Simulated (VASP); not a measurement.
Wanted: the native input for a VASP 6.6.1 run.

```yaml
Task: single point
Functional: PBE
Potentials_or_basis: VASP PAW PBE potentials, release 64 (Zr_sv)
Cutoff: 400 eV
k_mesh: 1 × 1 × 1
Occupations: fermi-dirac, width 0.01 eV
Spin: collinear spin
Starting_moments: "[2.0] μB"
Dipole_correction: no
Further_INCAR_settings: ALGO = Normal; EDIFF = 1e-06; NBANDS = 16; ISYM = 0
```

The structure of Zr lies in POSCAR:

```
Zr
1.0
   14.0000000000      0.0000000000      0.0000000000
    0.0000000000     14.4000000000      0.0000000000
    0.0000000000      0.0000000000     14.8000000000
Zr
1
Direct
    0.5000000000      0.5000000000      0.5000000000
```

The input as run:

INCAR

```
SYSTEM = Zr
  ALGO = Normal
  EDIFF = 1E-6
  ENCUT = 400
  GGA = PE
  GGA_COMPAT = .False.
  ISIF = 2
  ISMEAR = -1
  ISPIN = 2
  ISYM = 0
  LASPH = .True.
  LCHARG = .False.
  LMAXMIX = 4
  LORBIT = 11
  LREAL = .False.
  LWAVE = .False.
  MAGMOM = 2
  NBANDS = 16
  NELM = 200
  PREC = Accurate
  SIGMA = 0.01
```

KPOINTS

```
k-points
0
Gamma
  1 1 1
  0 0 0
```

Potentials or basis: VASP PAW PBE potentials, release 64 (Zr_sv).

Run with:

```sh
$ cat potpaw_PBE.64/Zr_sv/POTCAR > POTCAR
$ mpirun -np 1 vasp_gam > vasp.out
```

Results of the run:

```json
{
 "Pressure": "0.0 GPa",
 "Band gap on the k mesh": "0.50 eV",
 "Net moment": "2.00 μB per cell",
 "Site moments": "Zr +1.40 μB",
 "Valence electrons inside the program's atomic spheres": "Zr 9.65"
}
```

Wall time 13 min on 1 thread of Intel Xeon 8481C (shared host), peak memory 2.1 GiB.
